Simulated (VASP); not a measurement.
MoSeS (l.b), 3 atoms in the cell. The cell holds a slab with vacuum, 3 atoms: a = 3.214 Å, b = 3.214 Å, c = 24.560 Å, α = 90.00°, β = 90.00°, γ = 120.00°. 

- Program: VASP 6.6.1
- Task: single point
- Functional: LDA
- Potentials or basis: VASP PAW LDA potentials, release 64 (S, Mo_sv, Se)
- Cutoff: 400 eV
- k mesh: 12 × 12 × 1
- Occupations: gaussian, width 0.04 eV
- Spin: no spin polarisation
- Dipole correction: yes
- Further INCAR settings: ALGO = Normal; EDIFF = 1e-06; NBANDS = 20; NELMDL = -8

Potentials or basis: VASP PAW LDA potentials, release 64 (S, Mo_sv, Se).

The run is started by

```console
$ cat potpaw_LDA.64/S/POTCAR potpaw_LDA.64/Mo_sv/POTCAR potpaw_LDA.64/Se/POTCAR > POTCAR
$ mpirun -np 1 vasp_std > vasp.out
```

Hardware: 1 thread of Intel Xeon 8259CL (shared host).

Q: How long does it take, and how much memory?

A: Wall time 2.9 min on 1 thread of Intel Xeon 8259CL, with other jobs on the host, peak memory 0.26 GiB. Counts: scf iterations 27, k points 19.
